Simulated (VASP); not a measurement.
# LiF (Imm2) in VASP: single point with HSE06

Aim: the single point of LiF with HSE06.

All numbers are computed with VASP 6.6.1; they aren't measurements. Logs are shortened: lines on timing, memory, paths and dates and some standing lists are left out, and cuts for length are marked.

## Step 1: The cell of the first run

It takes space group Imm2 (No. 44, orthorhombic). Conventional cell: a = 2.945 Å, b = 3.121 Å, c = 4.289 Å, α = 90.00°, β = 90.00°, γ = 90.00°. Li (site symmetry mm2) has 4 F at 1.85 to 1.87 Å within 2.5 Å. Within 2.5 Å of F (site symmetry mm2) lie 4 Li at 1.85 to 1.87 Å.

## Step 2: Single point, HSE06 (shear xy strain -5.8%)

Contents of POSCAR:

```
LiF
1.0
   -0.0624081669      2.1446105480      2.1446105480
    2.1446105480     -0.0624081669      2.1446105480
    2.0822023810      2.0822023810      0.0000000000
Li F
1 1
Direct
   -0.0056022510     -0.0056022510      0.0056022510
    0.2556022510      0.2556022510      0.2443977490
```

Contents of INCAR.step1:

```
PREC = Accurate ; ENCUT = 520
EDIFF = 1E-5 ; ISMEAR = 0
SIGMA = 0.01 ; LREAL = False
LASPH = True ; NELM = 100
ALGO = Normal ; ISIF = 2
LWAVE = True ; NBANDS = 12
GGA = PE ; KPAR = 2
```

Contents of INCAR.step2:

```
PREC = Accurate ; ENCUT = 520
EDIFF = 1E-6 ; ISMEAR = 0
SIGMA = 0.01 ; LREAL = False
LASPH = True ; NELM = 100
ALGO = Normal ; ISIF = 2
LWAVE = False ; LCHARG = True
GGA = PE ; LHFCALC = True
HFSCREEN = 0.2079 ; PRECFOCK = Normal
LVHAR = True ; NBANDS = 12
ISTART = 1 ; KPAR = 2
```

Contents of KPOINTS:

```
regular mesh
0
Gamma
  8 8 8
```

Potentials or basis: VASP PAW PBE potentials, release 64 (Li_sv, F).

Command:

```console
$ cat potpaw_PBE.64/Li_sv/POTCAR potpaw_PBE.64/F/POTCAR > POTCAR
$ cp INCAR.step1 INCAR
$ mpirun -np 2 vasp_std > vasp.out
$ cp INCAR.step2 INCAR
$ mpirun -np 2 vasp_std > vasp.out
```

OUTCAR:

```text
PREC = Accurate
   ENCUT = 520
   EDIFF = 1E-6
   ISMEAR = 0
   LREAL = False
   LASPH = True
   NELM = 100
   ISIF = 2
   GGA = PE
   LHFCALC = True
   HFSCREEN = 0.2079
   PRECFOCK = Normal
   ISTART = 1

 ion  position               nearest neighbor table
   1  0.994  0.994  0.006-   2 1.85   2 1.85   2 1.87   2 1.87
   2  0.256  0.256  0.244-   1 1.85   1 1.85   1 1.87   1 1.87

  LATTYP: Found a body centered orthorhombic cell.
 ALAT       =     2.9446788468
 B/A-ratio  =     1.0599443815
 C/A-ratio  =     1.4566006411

  Lattice vectors:

 A1 = (   0.0624081669,  -2.1446105480,  -2.1446105480)
 A2 = (  -0.0624081670,   2.1446105479,  -2.1446105480)
 A3 = (   2.1446105480,  -0.0624081669,   2.1446105480)

Analysis of symmetry for initial positions (statically):
=====================================================================
 Subroutine PRICEL returns:
 Original cell was already a primitive cell.

 Routine SETGRP: Setting up the symmetry group for a
 body centered orthorhombic supercell.

 Subroutine GETGRP returns: Found  4 space group operations
 (whereof  4 operations were pure point group operations)
 out of a pool of  8 trial point group operations.

The static configuration has the point symmetry C_2v.

Analysis of symmetry for dynamics (positions and initial velocities):
=====================================================================
 Subroutine PRICEL returns:
 Original cell was already a primitive cell.

 Routine SETGRP: Setting up the symmetry group for a
 body centered orthorhombic supercell.

 Subroutine GETGRP returns: Found  4 space group operations
 (whereof  4 operations were pure point group operations)
 out of a pool of  8 trial point group operations.

The dynamic configuration has the point symmetry C_2v.

 Subroutine INISYM returns: Found  4 space group operations
 (whereof  4 operations are pure point group operations),
 and found     1 'primitive' translations

----------------------------------------------------------------------------------------

                                     Primitive cell

  volume of cell :      19.7109

  direct lattice vectors                    reciprocal lattice vectors
    -0.062408167  2.144610548  2.144610548    -0.226549959  0.226549959  0.233142563
     2.144610548 -0.062408167  2.144610548     0.226549959 -0.226549959  0.233142563
     2.082202381  2.082202381  0.000000000     0.240130356  0.240130356 -0.233142563

  length of vectors
     3.033579335  3.033579335  2.944678847     0.396238846  0.396238846  0.411923089

  position of ions in fractional coordinates (direct lattice)
     0.994397749  0.994397749  0.005602251
     0.255602251  0.255602251  0.244397749

  ion indices of the primitive-cell ions
   primitive index   ion index
                 1           1
                 2           2

----------------------------------------------------------------------------------------

 KPOINTS: regular mesh

Automatic generation of k-mesh.
 Grid dimensions read from file:
 generate k-points for:    8    8    8

 Generating k-lattice:

  Cartesian coordinates                     Fractional coordinates (reciprocal lattice)
    -0.028318745  0.028318745  0.029142820     0.125000000  0.000000000  0.000000000
     0.028318745 -0.028318745  0.029142820     0.000000000  0.125000000  0.000000000
     0.030016295  0.030016295 -0.029142820    -0.000000000 -0.000000000  0.125000000

  Length of vectors
     0.049529856  0.049529856  0.051490386

  Shift w.r.t. Gamma in fractional coordinates (k-lattice)
     0.000000000  0.000000000  0.000000000

 Subroutine IBZKPT returns following result:
 ===========================================

 Found     95 irreducible k-points:

 Following reciprocal coordinates:
            Coordinates               Weight
  0.000000  0.000000  0.000000      1.000000
  0.125000  0.000000  0.000000      4.000000
  0.250000  0.000000  0.000000      4.000000
  0.375000  0.000000  0.000000      4.000000
  0.500000  0.000000  0.000000      2.000000
  0.125000  0.125000  0.000000      2.000000
[... 16 lines left out ...]
  0.125000  0.000000  0.125000      4.000000
  0.250000 -0.000000  0.125000      8.000000
 [... further k-points ...]
   k-points           NKPTS =     95   k-points in BZ     NKDIM =    512   number of bands    NBANDS=     12
   number of dos      NEDOS =    301   number of ions     NIONS =      2
   total plane-waves  NPLWV =  13824
   dimension x,y,z NGX =    24 NGY =   24 NGZ =   24
   dimension x,y,z NGXF=    48 NGYF=   48 NGZF=   48
   ions per type =               1   1
   NGX,Y,Z   is equivalent  to a cutoff of  13.15, 13.15, 13.55 a.u.
   NGXF,Y,Z  is equivalent  to a cutoff of  26.30, 26.30, 27.10 a.u.
 SYSTEM =  unknown system
   PREC   = accura    normal or accurate (medium, high low for compatibility)
   ISTART =      1    job   : 0-new  1-cont  2-samecut
   ICHARG =      0    charge: 1-file 2-atom 10-const
   ISPIN  =      1    spin polarized calculation?
   LNONCOLLINEAR =      F non collinear calculations
   LSORBIT =      F    spin-orbit coupling
   LASPH  =      T    aspherical Exc in radial PAW
   ENCUT  =  520.0 eV  38.22 Ry    6.18 a.u.   5.64  5.64  5.48*2*pi/ulx,y,z
   NELM   =    100;   NELMIN=  2; NELMDL=  0     # of ELM steps
   EDIFF  = 0.1E-05   stopping-criterion for ELM
   LREAL  =      F    real-space projection
   EDIFFG = 0.1E-04   stopping-criterion for IOM
   NSW    =      0    number of steps for IOM
   IBRION =     -1    ionic relax: 0-MD 1-quasi-New 2-CG
   NFREE  =      0    steps in history (QN), initial steepest desc. (CG)
   ISIF   =      2    stress and relaxation
   ISYM   =      3    0-nonsym 1-usesym 2-fastsym
   POTIM  = 0.5000    time-step for ionic-motion
   TEBEG  =    0.0;   TEEND  =   0.0 temperature during run
   PSTRESS=    0.0 pullay stress
   NELECT =      10.0000    total number of electrons
   NUPDOWN=      -1.0000    fix difference up-down
   EMIN   =  10.00;   EMAX   =-10.00  energy-range for DOS
   EFERMI =   0.00;   METHOD = LEGACY
   ISMEAR =     0;   SIGMA  =   0.01  broadening in eV -4-tet -1-fermi 0-gaus
   EFERMI_NEDOS =   21; number of points for ismear=-14 and -15
   IALGO  =     38    algorithm
   IMIX   =      1    mixing-type and parameters
     AMIX     =   0.40;   BMIX     =  1.00
     AMIX_MAG =   1.60;   BMIX_MAG =  1.00
  volume/ion in A,a.u.               =       9.86        66.51
  Fermi-wavevector in a.u.,A,eV,Ry     =   1.305687  2.467390 23.195460  1.704818
  Thomas-Fermi vector in A             =   2.436539
   LORBIT       =      0    0 simple, 1 ext, 2 COOP (PROOUT), +10 PAW based schemes
   GGA     = PE    functional components
   LHFCALC =     T    Hartree Fock is set to
   PRECFOCK=normal    Normal, Fast or Accurate (Low or Medium for compatibility)
   ENCUT4O =  -1.0   cutoff for four orbital integrals eV
   NKREDX  =     1    reduce k-point grid by
   NKREDY  =     1    reduce k-point grid by
   NKREDZ  =     1    reduce k-point grid by
   AEXX    =    0.2500 exact exchange contribution
   HFSCREEN=    0.2079 screening length (either q_TF or 0.3 A-1)
   HFSCREENC=   0.2079 screening length for correlation (either q_TF or 0.3 A-1)
   ENCUTFOCK=  -1.0 apply spherical cutoff to Coloumb kernel
   IVDW    =     0    specifies the selected vdW correction
   LEPSILON=     F    determine dielectric tensor
   LRPA    =     F    only Hartree local field effects (RPA)
 non-spin polarized calculation
 Gauss-broadening in eV      SIGMA  =   0.01
  energy-cutoff  :      520.00
  volume of cell :       19.71
 maximum number of plane-waves:       544
  NGX = 18; NGY = 18; NGZ = 18

 number of electron      10.0000000 magnetization

 Free energy of the ion-electron system (eV)
  ---------------------------------------------------
  ext. energy  EPLUGINS =         0.00000000
  ---------------------------------------------------
  free energy    TOTEN  =       -11.34896521 eV

  energy without entropy =      -11.34896521  energy(sigma->0) =      -11.34896521

 E-fermi :  -4.0336     XC(G=0):  -7.2932

 val. band max:       -4.1165745339   @ k =   0.0000   0.0000   0.0000
 cond. band min:       5.8415758776   @ k =   0.0000   0.0000   0.0000
 fundamental gap:      9.9581504115
 Fermi energy:        -4.0336485834

 k-point     1 :       0.0000    0.0000    0.0000
  band No.  band energies     occupation
      1     -46.6093      2.00000
      2     -25.1402      2.00000
      3      -4.3351      2.00000
      4      -4.2386      2.00000
      5      -4.1166      2.00000
      6       5.8416      0.00000
      7      17.1276      0.00000
      8      17.7786      0.00000
      9      18.4231      0.00000
     10      25.9552      0.00000
     11      26.2820      0.00000
     12      26.8085      0.00000

 k-point     2 :       0.1250    0.0000    0.0000
  band No.  band energies     occupation
      1     -46.6038      2.00000
      2     -25.1168      2.00000
      3      -4.6355      2.00000
      4      -4.3012      2.00000
      5      -4.1568      2.00000
      6       6.2805      0.00000
      7      16.9164      0.00000
      8      17.7622      0.00000
      9      18.4661      0.00000
     10      24.6447      0.00000
     11      24.8383      0.00000
     12      25.2814      0.00000

 k-point     3 :       0.2500    0.0000    0.0000
  band No.  band energies     occupation
      1     -46.5905      2.00000
      2     -25.0581      2.00000
      3      -5.3638      2.00000
      4      -4.3842      2.00000
      5      -4.2520      2.00000
      6       7.4311      0.00000
      7      15.7428      0.00000
      8      17.8470      0.00000
      9      18.3610      0.00000
     10      23.7118      0.00000
     11      24.6058      0.00000
     12      24.7163      0.00000

 k-point     4 :       0.3750    0.0000    0.0000
  band No.  band energies     occupation
      1     -46.5771      2.00000
      2     -24.9973      2.00000
      3      -6.0278      2.00000
      4      -4.4615      2.00000
      5      -4.3448      2.00000
      6       8.9303      0.00000
      7      14.0511      0.00000
      8      17.7059      0.00000
      9      18.0243      0.00000
     10      24.0138      0.00000
     11      24.7936      0.00000
     12      25.3542      0.00000

 k-point     5 :       0.5000    0.0000    0.0000
  band No.  band energies     occupation
      1     -46.5716      2.00000
      2     -24.9718      2.00000
      3      -6.2876      2.00000
      4      -4.4927      2.00000
      5      -4.3825      2.00000
      6       9.8989      0.00000
      7      13.0047      0.00000
      8      17.5791      0.00000
      9      17.8462      0.00000
     10      24.4250      0.00000
     11      24.7250      0.00000
     12      25.8928      0.00000
[... 228 lines left out ...]
      1     -46.5557      2.00000
      2     -24.8879      2.00000
      3      -5.7271      2.00000
      4      -5.2595      2.00000
      5      -4.8703      2.00000
      6       8.5506      0.00000
      7      14.1623      0.00000
      8      17.4066      0.00000
      9      18.4748      0.00000
     10      20.0798      0.00000
     11      25.2110      0.00000
     12      33.1328      0.00000

 k-point    22 :       0.0000    0.0000    0.1250
  band No.  band energies     occupation
      1     -46.6028      2.00000
      2     -25.1083      2.00000
      3      -4.5209      2.00000
      4      -4.3774      2.00000
      5      -4.2425      2.00000
      6       6.3007      0.00000
      7      17.2622      0.00000
      8      17.6819      0.00000
      9      18.1423      0.00000
     10      24.4275      0.00000
     11      24.6932      0.00000
     12      24.9769      0.00000

 k-point    23 :       0.1250    0.0000    0.1250
  band No.  band energies     occupation
      1     -46.6013      2.00000
      2     -25.1031      2.00000
      3      -4.5594      2.00000
      4      -4.3650      2.00000
      5      -4.3261      2.00000
      6       6.4071      0.00000
      7      17.2539      0.00000
      8      17.6810      0.00000
      9      18.3652      0.00000
     10      21.5357      0.00000
     11      27.4393      0.00000
     12      27.6624      0.00000

 k-point    24 :       0.2500   -0.0000    0.1250
  band No.  band energies     occupation
      1     -46.5908      2.00000
      2     -25.0583      2.00000
      3      -5.1151      2.00000
      4      -4.4859      2.00000
      5      -4.3597      2.00000
      6       7.2443      0.00000
      7      16.4019      0.00000
      8      17.6127      0.00000
      9      18.4647      0.00000
     10      20.6963      0.00000
     11      26.6605      0.00000
     12      27.5262      0.00000

 [... further k-points ...]

------------------------ aborting loop because EDIFF is reached ----------------------------------------

  FORCE on cell =-STRESS in cart. coord.  units (eV):
  Direction    XX          YY          ZZ          XY          YZ          ZX
  --------------------------------------------------------------------------------------
  -------------------------------------------------------------------------------------
  Total        0.1185116      0.1185116      0.0929036      0.2685320      0.0000000      0.0000000
  in kB        9.6330556      9.6330556      7.5515451     21.8272628      0.0000000      0.0000000
  external PRESSURE =       8.9392187 kB  Pullay stress =       0.0000000 kB

 VOLUME and BASIS-vectors are now :
 -----------------------------------------------------------------------------
  energy-cutoff  :      520.00
  volume of cell :       19.71
      direct lattice vectors                 reciprocal lattice vectors
    -0.062408167  2.144610548  2.144610548    -0.226549959  0.226549959  0.233142563
     2.144610548 -0.062408167  2.144610548     0.226549959 -0.226549959  0.233142563
     2.082202381  2.082202381  0.000000000     0.240130356  0.240130356 -0.233142563

 POSITION                                       TOTAL-FORCE (eV/Angst)
 -----------------------------------------------------------------------------------
      2.08220      2.08220      4.26519         0.000000      0.000000      0.006559
      1.04110      1.04110      1.09633        -0.000000     -0.000000     -0.006559
 -----------------------------------------------------------------------------------
    total drift:                               -0.000000     -0.000000      0.001043

  FREE ENERGIE OF THE ION-ELECTRON SYSTEM (eV)
  ---------------------------------------------------
  free  energy   TOTEN  =       -11.3489652118 eV

  energy  without entropy=      -11.3489652118  energy(sigma->0) =      -11.34896521
```

Run time: 42 min. Hardware: 2 MPI ranks of Intel Xeon Platinum 8259CL at 2.50GHz (Skylake/Cascade Lake), shared host; peak memory 0.25 GiB.

Results:

```yaml
Free_energy: -11.3490 eV
Largest_force: 0.007 eV/Å
Band_gap_on_the_k_mesh: 9.96 eV
```

Forces in eV/Å, atoms in the order of the input:
```
Li   0.000  0.000  0.007
F    0.000  0.000 -0.007
```

Levels at points of the mesh, in eV from the valence-band top:
```
           k point  band 1  band 2  band 3  band 4  band 5  band 6  band 7  band 8  band 9  band 10
(0.00, 0.00, 0.00)  -42.49  -21.02   -0.22   -0.12    0.00    9.96   21.24   21.90   22.54    30.07
(0.50, 0.00, 0.00)  -42.45  -20.86   -2.17   -0.38   -0.27   14.02   17.12   21.70   21.96    28.54
(0.50, 0.50, 0.00)  -42.44  -20.77   -1.61   -1.14   -0.75   12.67   18.28   21.52   22.59    24.20
(0.00, 0.00, 0.50)  -42.45  -20.79   -2.20   -0.49   -0.41   14.30   17.33   21.04   21.29    28.48
(0.50, 0.00, 0.50)  -42.44  -20.76   -1.62   -0.95   -0.94   12.66   18.23   22.04   22.07    24.25
```

Caveat: the cell differs from its parent crystal (shear xy strain -5.8%); the cutoff is under 1.25 times the usual one of these potentials, so pressure, stress and relaxed cells hold a basis-set (Pulay) error; the structure was generated, so it needn't be the stable form of LiF; the PAW data sets were made with another functional, which shifts forces and pressure a little.
